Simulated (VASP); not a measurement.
# SiC (F-43m) in VASP: further runs

Runs on SiC. Level: LDA. Tasks: single point.

Program: VASP 6.6.1. These are calculated values, not measurements. Logs are shortened: lines on timing, memory, paths and dates and some standing lists are left out, and cuts for length are marked.

**The experiment to reproduce.**

“Insight into the structural, elastic and electronic properties of a new orthorhombic 6O-SiC polytype”, 2020, pmc:7200658 quotes, for a bulk crystal of SiC: band gap 2.4 eV (indirect).

The runs below are set against these values where they give the same quantity.

**1. The cell of the first run**

The structure is cubic, space group F-43m (No. 216). The conventional cell has a = 4.329 Å, b = 4.329 Å, c = 4.329 Å, α = 90.00°, β = 90.00°, γ = 90.00°. Within 2.5 Å of Si (site symmetry -43m) lie 4 C at 1.87 Å. Within 2.5 Å of C (site symmetry -43m) lie 4 Si at 1.87 Å.

**2. Single point, LDA**

The input, INCAR:

```
SYSTEM = SiC
  ALGO = Normal
  EDIFF = 1E-6
  ENCUT = 600
  GGA_COMPAT = .False.
  ISIF = 2
  ISMEAR = 0
  LASPH = .True.
  LCHARG = .False.
  LREAL = .False.
  LWAVE = .False.
  NBANDS = 11
  NELM = 120
  PREC = Accurate
  SIGMA = 0.02
```

The input, KPOINTS:

```
k-points
0
Gamma
  12 12 12
  0 0 0
```

The input, POSCAR:

```
SiC
1.0
    0.0000000000      2.1644841279      2.1644841279
    2.1644841279      0.0000000000      2.1644841279
    2.1644841279      2.1644841279      0.0000000000
Si C
1 1
Direct
    0.0000000000      0.0000000000      0.0000000000
    0.2500000000      0.2500000000      0.2500000000
```

Potentials or basis: VASP PAW LDA potentials, release 64 (Si, C).

Started as:

```sh
> cat potpaw_LDA.64/Si/POTCAR potpaw_LDA.64/C/POTCAR > POTCAR
> mpirun -np 1 vasp_std > vasp.out
```

OUTCAR:

```text
SYSTEM = SiC
   EDIFF = 1E-6
   ENCUT = 600
   ISIF = 2
   ISMEAR = 0
   LASPH = .True.
   LREAL = .False.
   NELM = 120
   PREC = Accurate

 ion  position               nearest neighbor table
   1  0.000  0.000  0.000-   2 1.87   2 1.87   2 1.87   2 1.87
   2  0.250  0.250  0.250-   1 1.87   1 1.87   1 1.87   1 1.87

  LATTYP: Found a face centered cubic cell.
 ALAT       =     4.3289682558

  Lattice vectors:

 A1 = (   0.0000000000,   2.1644841279,   2.1644841279)
 A2 = (   2.1644841279,   0.0000000000,   2.1644841279)
 A3 = (   2.1644841279,   2.1644841279,   0.0000000000)

Analysis of symmetry for initial positions (statically):
=====================================================================
 Subroutine PRICEL returns:
 Original cell was already a primitive cell.

 Routine SETGRP: Setting up the symmetry group for a
 face centered cubic supercell.

 Subroutine GETGRP returns: Found 24 space group operations
 (whereof 24 operations were pure point group operations)
 out of a pool of 48 trial point group operations.

The static configuration has the point symmetry T_d .

Analysis of symmetry for dynamics (positions and initial velocities):
=====================================================================
 Subroutine PRICEL returns:
 Original cell was already a primitive cell.

 Routine SETGRP: Setting up the symmetry group for a
 face centered cubic supercell.

 Subroutine GETGRP returns: Found 24 space group operations
 (whereof 24 operations were pure point group operations)
 out of a pool of 48 trial point group operations.

The dynamic configuration has the point symmetry T_d .

 Subroutine INISYM returns: Found 24 space group operations
 (whereof 24 operations are pure point group operations),
 and found     1 'primitive' translations

----------------------------------------------------------------------------------------

                                     Primitive cell

  volume of cell :      20.2812

  direct lattice vectors                    reciprocal lattice vectors
     0.000000000  2.164484128  2.164484128    -0.231001925  0.231001925  0.231001925
     2.164484128  0.000000000  2.164484128     0.231001925 -0.231001925  0.231001925
     2.164484128  2.164484128  0.000000000     0.231001925  0.231001925 -0.231001925

  length of vectors
     3.061042809  3.061042809  3.061042809     0.400107071  0.400107071  0.400107071

  position of ions in fractional coordinates (direct lattice)
     0.000000000  0.000000000  0.000000000
     0.250000000  0.250000000  0.250000000

  ion indices of the primitive-cell ions
   primitive index   ion index
                 1           1
                 2           2

----------------------------------------------------------------------------------------

 KPOINTS: k-points

Automatic generation of k-mesh.
 Grid dimensions read from file:
 generate k-points for:   12   12   12

 Generating k-lattice:

  Cartesian coordinates                     Fractional coordinates (reciprocal lattice)
    -0.019250160  0.019250160  0.019250160     0.083333333  0.000000000  0.000000000
     0.019250160 -0.019250160  0.019250160     0.000000000  0.083333333  0.000000000
     0.019250160  0.019250160 -0.019250160     0.000000000  0.000000000  0.083333333

  Length of vectors
     0.033342256  0.033342256  0.033342256

  Shift w.r.t. Gamma in fractional coordinates (k-lattice)
     0.000000000  0.000000000  0.000000000

 Subroutine IBZKPT returns following result:
 ===========================================

 Found     72 irreducible k-points:

 Following reciprocal coordinates:
            Coordinates               Weight
  0.000000  0.000000  0.000000      1.000000
  0.083333  0.000000  0.000000      8.000000
  0.166667  0.000000  0.000000      8.000000
  0.250000  0.000000  0.000000      8.000000
  0.333333  0.000000  0.000000      8.000000
  0.416667  0.000000  0.000000      8.000000
[... 16 lines left out ...]
  0.500000  0.166667  0.000000     24.000000
 -0.416667  0.166667  0.000000     24.000000
 [... further k-points ...]
   k-points           NKPTS =     72   k-points in BZ     NKDIM =     72   number of bands    NBANDS=     11
   number of dos      NEDOS =    301   number of ions     NIONS =      2
   total plane-waves  NPLWV =  13824
   dimension x,y,z NGX =    24 NGY =   24 NGZ =   24
   dimension x,y,z NGXF=    48 NGYF=   48 NGZF=   48
   ions per type =               1   1
   NGX,Y,Z   is equivalent  to a cutoff of  13.03, 13.03, 13.03 a.u.
   NGXF,Y,Z  is equivalent  to a cutoff of  26.07, 26.07, 26.07 a.u.
 SYSTEM =  SiC
   PREC   = accura    normal or accurate (medium, high low for compatibility)
   ISTART =      0    job   : 0-new  1-cont  2-samecut
   ICHARG =      2    charge: 1-file 2-atom 10-const
   ISPIN  =      1    spin polarized calculation?
   LNONCOLLINEAR =      F non collinear calculations
   LSORBIT =      F    spin-orbit coupling
   LASPH  =      T    aspherical Exc in radial PAW
   ENCUT  =  600.0 eV  44.10 Ry    6.64 a.u.   6.11  6.11  6.11*2*pi/ulx,y,z
   NELM   =    120;   NELMIN=  2; NELMDL= -5     # of ELM steps
   EDIFF  = 0.1E-05   stopping-criterion for ELM
   LREAL  =      F    real-space projection
   EDIFFG = 0.1E-04   stopping-criterion for IOM
   NSW    =      0    number of steps for IOM
   IBRION =     -1    ionic relax: 0-MD 1-quasi-New 2-CG
   NFREE  =      0    steps in history (QN), initial steepest desc. (CG)
   ISIF   =      2    stress and relaxation
   ISYM   =      2    0-nonsym 1-usesym 2-fastsym
   POTIM  = 0.5000    time-step for ionic-motion
   TEBEG  =    0.0;   TEEND  =   0.0 temperature during run
   PSTRESS=    0.0 pullay stress
   NELECT =       8.0000    total number of electrons
   NUPDOWN=      -1.0000    fix difference up-down
   EMIN   =  10.00;   EMAX   =-10.00  energy-range for DOS
   EFERMI =   0.00;   METHOD = LEGACY
   ISMEAR =     0;   SIGMA  =   0.02  broadening in eV -4-tet -1-fermi 0-gaus
   EFERMI_NEDOS =   21; number of points for ismear=-14 and -15
   IALGO  =     38    algorithm
   IMIX   =      4    mixing-type and parameters
     AMIX     =   0.40;   BMIX     =  1.00
     AMIX_MAG =   1.60;   BMIX_MAG =  1.00
  volume/ion in A,a.u.               =      10.14        68.43
  Fermi-wavevector in a.u.,A,eV,Ry     =   1.200624  2.268851 19.612777  1.441498
  Thomas-Fermi vector in A             =   2.336455
   LORBIT       =      0    0 simple, 1 ext, 2 COOP (PROOUT), +10 PAW based schemes
   GGA     = CA    functional components
   LHFCALC =     F    Hartree Fock is set to
   AEXX    =    0.0000 exact exchange contribution
   IVDW    =     0    specifies the selected vdW correction
   LEPSILON=     F    determine dielectric tensor
   LRPA    =     F    only Hartree local field effects (RPA)
 non-spin polarized calculation
 Gauss-broadening in eV      SIGMA  =   0.02
  energy-cutoff  :      600.00
  volume of cell :       20.28
 maximum number of plane-waves:       700
   NGX = 13   NGY = 13   NGZ = 13

 number of electron       8.0000000 magnetization

 Free energy of the ion-electron system (eV)
  ---------------------------------------------------
  ext. energy  EPLUGINS =         0.00000000
  ---------------------------------------------------
  free energy    TOTEN  =       -16.64476070 eV

  energy without entropy =      -16.64476070  energy(sigma->0) =      -16.64476070

 E-fermi :   8.4843     XC(G=0): -11.6422

 val. band max:        8.2903904761   @ k =   0.0000   0.0000   0.0000
 cond. band min:       9.5783036766   @ k =   0.5000   0.5000   0.0000
 fundamental gap:      1.2879132004
 Fermi energy:         8.4843451177

 k-point     1 :       0.0000    0.0000    0.0000
  band No.  band energies     occupation
      1      -7.1826      2.00000
      2       8.2904      2.00000
      3       8.2904      2.00000
      4       8.2904      2.00000
      5      14.8187      0.00000
      6      15.6216      0.00000
      7      15.6216      0.00000
      8      15.6216      0.00000
      9      22.8675      0.00000
     10      22.8675      0.00000
     11      24.7746      0.00000

 k-point     2 :       0.0833    0.0000    0.0000
  band No.  band energies     occupation
      1      -7.0443      2.00000
      2       7.5702      2.00000
      3       8.1945      2.00000
      4       8.1945      2.00000
      5      14.9953      0.00000
      6      15.7989      0.00000
      7      15.7989      0.00000
      8      15.8171      0.00000
      9      22.0967      0.00000
     10      22.0967      0.00000
     11      24.6517      0.00000

 k-point     3 :       0.1667    0.0000    0.0000
  band No.  band energies     occupation
      1      -6.6328      2.00000
      2       5.9244      2.00000
      3       7.9576      2.00000
      4       7.9576      2.00000
      5      14.7766      0.00000
      6      16.1408      0.00000
      7      16.1408      0.00000
      8      16.7594      0.00000
      9      21.2899      0.00000
     10      21.2899      0.00000
     11      23.9269      0.00000

 k-point     4 :       0.2500    0.0000    0.0000
  band No.  band energies     occupation
      1      -5.9620      2.00000
      2       3.9847      2.00000
      3       7.6796      2.00000
      4       7.6796      2.00000
      5      14.4103      0.00000
      6      16.2128      0.00000
      7      16.2128      0.00000
      8      17.7225      0.00000
      9      21.4368      0.00000
     10      21.4368      0.00000
     11      23.4234      0.00000

 k-point     5 :       0.3333    0.0000    0.0000
  band No.  band energies     occupation
      1      -5.0680      2.00000
      2       2.0715      2.00000
      3       7.4408      2.00000
      4       7.4408      2.00000
      5      14.1096      0.00000
      6      15.9319      0.00000
      7      15.9319      0.00000
      8      18.2328      0.00000
      9      22.6118      0.00000
     10      22.6118      0.00000
     11      23.5593      0.00000
[... 211 lines left out ...]
 k-point    21 :       0.3333    0.1667    0.0000
  band No.  band energies     occupation
      1      -5.2138      2.00000
      2       3.5119      2.00000
      3       6.4863      2.00000
      4       6.5234      2.00000
      5      13.1893      0.00000
      6      15.8963      0.00000
      7      17.3592      0.00000
      8      17.9742      0.00000
      9      20.9871      0.00000
     10      24.4852      0.00000
     11      26.1349      0.00000

 k-point    22 :       0.4167    0.1667    0.0000
  band No.  band energies     occupation
      1      -4.2817      2.00000
      2       1.8004      2.00000
      3       5.9635      2.00000
      4       6.4334      2.00000
      5      13.0501      0.00000
      6      16.2483      0.00000
      7      17.6004      0.00000
      8      17.8537      0.00000
      9      21.7808      0.00000
     10      25.6412      0.00000
     11      26.2406      0.00000

 k-point    23 :       0.5000    0.1667    0.0000
  band No.  band energies     occupation
      1      -3.3566      2.00000
      2       0.4259      2.00000
      3       5.4986      2.00000
      4       6.5176      2.00000
      5      13.1031      0.00000
      6      16.1852      0.00000
      7      17.1564      0.00000
      8      18.9869      0.00000
      9      22.2531      0.00000
     10      25.6335      0.00000
     11      26.5322      0.00000

 k-point    24 :      -0.4167    0.1667    0.0000
  band No.  band energies     occupation
      1      -3.1611      2.00000
      2       0.1703      2.00000
      3       5.1777      2.00000
      4       6.7621      2.00000
      5      13.4154      0.00000
      6      16.0999      0.00000
      7      16.8336      0.00000
      8      19.5132      0.00000
      9      22.9816      0.00000
     10      23.7358      0.00000
     11      26.5214      0.00000

 [... further k-points ...]

------------------------ aborting loop because EDIFF is reached ----------------------------------------

  FORCE on cell =-STRESS in cart. coord.  units (eV):
  Direction    XX          YY          ZZ          XY          YZ          ZX
  --------------------------------------------------------------------------------------
  -------------------------------------------------------------------------------------
  Total        0.0328274      0.0328274      0.0328274      0.0000000     -0.0000000      0.0000000
  in kB        2.5933038      2.5933038      2.5933038      0.0000000     -0.0000000      0.0000000
  external PRESSURE =       2.5933038 kB  Pullay stress =       0.0000000 kB

 VOLUME and BASIS-vectors are now :
 -----------------------------------------------------------------------------
  energy-cutoff  :      600.00
  volume of cell :       20.28
      direct lattice vectors                 reciprocal lattice vectors
     0.000000000  2.164484128  2.164484128    -0.231001925  0.231001925  0.231001925
     2.164484128  0.000000000  2.164484128     0.231001925 -0.231001925  0.231001925
     2.164484128  2.164484128  0.000000000     0.231001925  0.231001925 -0.231001925

 POSITION                                       TOTAL-FORCE (eV/Angst)
 -----------------------------------------------------------------------------------
      0.00000      0.00000      0.00000         0.000000      0.000000      0.000000
      1.08224      1.08224      1.08224        -0.000000     -0.000000     -0.000000
 -----------------------------------------------------------------------------------
    total drift:                                0.000000      0.000000      0.000000

  FREE ENERGIE OF THE ION-ELECTRON SYSTEM (eV)
  ---------------------------------------------------
  free  energy   TOTEN  =       -16.6447607000 eV

  energy  without entropy=      -16.6447607000  energy(sigma->0) =      -16.64476070
```

Wall time 7.9 s (1 thread of Intel Xeon 8481C, shared host); peak memory 0.13 GiB.

Results:

* Free energy: -16.6448 eV
* Pressure: 0.3 GPa
* Band gap on the k mesh: 1.29 eV (least direct gap 4.52 eV)

**3. Single point, LDA (9.23 Å³/atom)**

This run uses another cell than the first one, of 9.23 Å³/atom.

The input, INCAR:

```
SYSTEM = SiC
ALGO = Normal ; EDIFF = 1E-6
ENCUT = 600 ; GGA_COMPAT = .FALSE.
ISIF = 2 ; ISMEAR = 0
LASPH = .TRUE. ; LCHARG = .FALSE.
LREAL = .FALSE. ; LWAVE = .FALSE.
NBANDS = 11 ; NELM = 120
PREC = Accurate ; SIGMA = 0.02
```

The input, KPOINTS:

```
k-points
0
G
  10 10 10
  0 0 0
```

The input, POSCAR:

```
SiC
1.0
    0.0000000000      2.0974979076      2.0974979076
    2.0974979076      0.0000000000      2.0974979076
    2.0974979076      2.0974979076      0.0000000000
Si C
1 1
Direct
    0.0000000000      0.0000000000      0.0000000000
    0.2500000000      0.2500000000      0.2500000000
```

Potentials or basis: VASP PAW LDA potentials, release 64 (Si, C).

Started as:

```sh
> cat potpaw_LDA.64/Si/POTCAR potpaw_LDA.64/C/POTCAR > POTCAR
> mpirun -np 1 vasp_std > vasp.out
```

OUTCAR:

```text
SYSTEM = SiC
   EDIFF = 1E-6
   ENCUT = 600
   ISIF = 2
   ISMEAR = 0
   LASPH = .TRUE.
   LREAL = .FALSE.
   NELM = 120
   PREC = Accurate

 ion  position               nearest neighbor table
   1  0.000  0.000  0.000-   2 1.82   2 1.82   2 1.82   2 1.82
   2  0.250  0.250  0.250-   1 1.82   1 1.82   1 1.82   1 1.82

  LATTYP: Found a face centered cubic cell.
 ALAT       =     4.1949958152

  Lattice vectors:

 A1 = (   0.0000000000,   2.0974979076,   2.0974979076)
 A2 = (   2.0974979076,   0.0000000000,   2.0974979076)
 A3 = (   2.0974979076,   2.0974979076,   0.0000000000)

[... 512 lines left out ...]
      8      22.3020      0.00000
      9      24.4147      0.00000
     10      28.4640      0.00000
     11      32.2702      0.00000

 [... further k-points ...]
[... 5 lines left out ...]
  --------------------------------------------------------------------------------------
  -------------------------------------------------------------------------------------
  Total        3.0213343      3.0213343      3.0213343      0.0000000      0.0000000      0.0000000
  in kB      262.2857866    262.2857866    262.2857866      0.0000000      0.0000000      0.0000000
  external PRESSURE =     262.2857866 kB  Pullay stress =       0.0000000 kB

 VOLUME and BASIS-vectors are now :
 -----------------------------------------------------------------------------
  energy-cutoff  :      600.00
  volume of cell :       18.46
      direct lattice vectors                 reciprocal lattice vectors
     0.000000000  2.097497908  2.097497908    -0.238379260  0.238379260  0.238379260
     2.097497908  0.000000000  2.097497908     0.238379260 -0.238379260  0.238379260
     2.097497908  2.097497908  0.000000000     0.238379260  0.238379260 -0.238379260

 POSITION                                       TOTAL-FORCE (eV/Angst)
 -----------------------------------------------------------------------------------
      0.00000      0.00000      0.00000         0.000000      0.000000      0.000000
      1.04875      1.04875      1.04875        -0.000000     -0.000000     -0.000000
 -----------------------------------------------------------------------------------
    total drift:                                0.000000      0.000000      0.000000

  FREE ENERGIE OF THE ION-ELECTRON SYSTEM (eV)
  ---------------------------------------------------
  free  energy   TOTEN  =       -16.5021429806 eV

  energy  without entropy=      -16.5021429806  energy(sigma->0) =      -16.50214298
```

Run time: 6.6 s. Hardware: 1 thread of Intel Xeon (Emerald Rapids), shared host; peak memory 0.12 GiB.

What came out:

```
Free energy            : -16.5021 eV
Pressure               : 26.2 GPa
Band gap on the k mesh : 1.20 eV (least direct gap 4.61 eV)
```

Caveat: the cell stands under pressure. Expect the measured gap to be larger: semilocal functionals such as LDA lack the derivative discontinuity.

**4. Comparison with measurements**

Step 2. Measured gap of SiC: 2.4 eV (indirect; quoted in “Insight into the structural, elastic and electronic properties of a new orthorhombic 6O-SiC polytype”, 2020, pmc:7200658). This calculation gives 1.29 eV (-1.11 eV). The value is that of LDA on a finite k mesh, which can miss the band edges, without temperature or zero-point motion. Semilocal functionals fall short of measured gaps as a rule.
